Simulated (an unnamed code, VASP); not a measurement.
RbH6Pt: VASP beside the unnamed code

```
Rb H Pt
1.0
     7.17029    0.00000    0.00000
    -3.58514    6.20965    0.00000
     0.00000    0.00000    5.85619
Rb H Pt
1 6 1
Cartesian
  0.0000 0.0000 0.0000
  2.1173 2.9174 0.0000
  3.5851 0.3749 0.0000
  5.0530 2.9174 0.0000
  1.4679 3.2923 0.0000
  0.0000 5.8347 0.0000
  -1.4679 3.2923 0.0000
  0.0000 0.0000 2.9281
```

Alike in both runs: functional PBE; k mesh 6 × 6 × 4; occupations gaussian, width 0.1 eV; no spin polarisation.

The unnamed code relaxed the structure, and its values are those at the end. VASP's run is a single point on that final structure, the one shown.

```csv
,VASP,unnamed code
version,VASP 6.6.1,unnamed code
potentials or method,"VASP PAW PBE potentials, release 64 (Rb_sv, H, Pt)","scalar-relativistic, plane waves, PAW"
plane-wave cutoff (eV),520,420
valence electrons in the cell,25,33
```

```csv
,VASP,unnamed code,unnamed code less VASP
gap on the k mesh at the Fermi level (eV),none,none,-
pressure (GPa),0.0,0.1,+0.05
rms of the force components (eV/Å),0.008,0.014,+0.0060
```

A gap of «none» marks a metal or a gap that the smearing closes. VASP's potentials hold 25 valence electrons a cell and the unnamed code's 33, so a difference there can come from the potentials and not from the codes.

Neither program's run includes spin-orbit coupling.

Time and hardware:

- unnamed code: 107 s of wall time on 1 thread of an Arm Neoverse V1, started by `dft run input.yaml --threads 1 --pin off --max-ram 2560MiB --backend cpu --events-out ev --progress --plain --runs-dir out`.

Each run was timed once on a host shared with other jobs, which can slow it. The unnamed code's time covers its whole relaxation, of 20 steps. The unnamed code was a development build. These times show the scale of the cost.
